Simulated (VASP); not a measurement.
Crystal: NbC (Niobocarbide).

```
Nb C
1.0
     0.00000    2.21955    2.21955
     2.21955    0.00000    2.21955
     2.21955    2.21955    0.00000
Nb C
1 1
Direct
  0.00000 0.00000 0.00000
  0.50000 0.50000 0.50000
```

Base run:

- Program: VASP 6.6.1
- Functional: PBEsol
- Potentials or basis: VASP PAW PBE potentials, release 64 (Nb_sv, C)
- Cutoff: 600 eV
- k mesh: 10 × 10 × 10
- Occupations: fermi-dirac, width 0.05 eV
- Spin: no spin polarisation

Its results: pressure 1.7 GPa.

Problem. The run is repeated on the same cell with these changes: functional from PBEsol to PBE. What comes out?

Solution. Pressure 9.1 GPa.

PBE binds less tightly than PBEsol, so the same cell stands under more pressure.

Caveats: the PAW data sets were made with another functional, which shifts forces and pressure a little (some runs).

Wall-clock times with 2 atoms in the input: PBE single point, 23 s on one MPI rank of Intel Xeon 6975P-C; PBEsol single point, 27 s on one MPI rank of Intel Xeon Platinum 8375C (Ice Lake). This isn't a like-for-like benchmark. The hosts were shared with other jobs.
